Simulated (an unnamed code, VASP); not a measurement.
## Two plane-wave programs on CuH3

The input INCAR:

```
ALGO = Normal
EDIFF = 1E-7
EDIFFG = -0.01
ENCUT = 600
GGA = PE
IBRION = 2
ISIF = 3
ISMEAR = 0
LASPH = True
LCHARG = False
LREAL = False
LWAVE = False
NELM = 80
NSW = 100
PREC = Accurate
SIGMA = 0.1
```

File KPOINTS:

```
k-points
0
Gamma
  16 16 16
```

File POSCAR:

```
CuH3
1.0
    2.7993925052      0.0000000000      0.0000000000
    0.0000000000      2.7993925052      0.0000000000
    0.0000000000      0.0000000000      2.7214156097
Cu H
1 3
Direct
    0.0000000000      0.0000000000      0.0000000000
    0.0000000000      0.5000000000      0.5000000000
    0.5000000000      0.0000000000      0.5000000000
    0.5000000000      0.5000000000      0.0000000000
```

Input for the unnamed code:

```yaml
crystal:
  lattice:
    - [2.7993925052, 0.0, 0.0]
    - [0.0, 2.7993925052, 0.0]
    - [0.0, 0.0, 2.7214156097]
  atoms:
    - { symbol: Cu, position: [0.0, 0.0, 0.0] }
    - { symbol: H, position: [0.0, 0.5, 0.5] }
    - { symbol: H, position: [0.5, 0.0, 0.5] }
    - { symbol: H, position: [0.5, 0.5, 0.0] }
basis:
  ecutwfc: 420
kpoints:
  mp_grid: { grid: [16, 16, 16] }
hamiltonian:
  xc: pbe
scf:
  occupations: { method: gaussian, width: 0.1 }
output:
  forces: true
  stress: true
  eigenvalues: true
relax:
  adjacent_minimum: "off"
  f_tol: 0.01
  max_steps: 80
  cell: { stress_tol: 0.05 }
```

Alike in both runs: task relaxation of cell and atoms; functional PBE; k mesh 16 × 16 × 16; occupations gaussian, width 0.1 eV; no spin polarisation.

|  | VASP | unnamed code |
| --- | --- | --- |
| version | VASP 6.6.1 | unnamed code |
| potentials or method | VASP PAW PBE potentials, release 64 (Cu, H) | scalar-relativistic, plane waves, PAW |
| plane-wave cutoff (eV) | 600 | 420 |
| valence electrons in the cell | 14 | 22 |

The unnamed code gave:

| Item | Value |
| --- | --- |
| gap on the k mesh at the Fermi level, each at its own relaxed structure (eV) | none |
| relaxed volume (Å³/atom) | 5.32 |
| relaxed length of the cell vector where the two differ most in proportion (Å) | 2.744 |

Problem. Estimate VASP's values.

Solution. gap on the k mesh at the Fermi level, each at its own relaxed structure (eV): none; relaxed volume (Å³/atom): 5.33; relaxed length of the cell vector where the two differ most in proportion (Å): 2.751.

A gap of «none» marks a metal or a gap that the smearing closes. VASP's potentials hold 14 valence electrons a cell and the unnamed code's 22, so a difference there can come from the potentials and not from the codes.

Cost of the runs:

|  | unnamed code | VASP |
| --- | --- | --- |
| wall time | 33 s | not given |
| run on | 1 thread | 1 core |
| processor | Arm Neoverse V2 | Intel Xeon 6975P-C (Granite Rapids) |
| launch command | `dft run input.yaml --threads 1 --pin off --max-ram 2560MiB --backend cpu --events-out ev --progress --plain --runs-dir out` | `mpirun -np 1 vasp_std > vasp.out` |

Each run was timed once on a host shared with other jobs, which can slow it. The unnamed code's time covers its whole relaxation, of 5 steps. The unnamed code was a development build. These times show the scale of the cost.
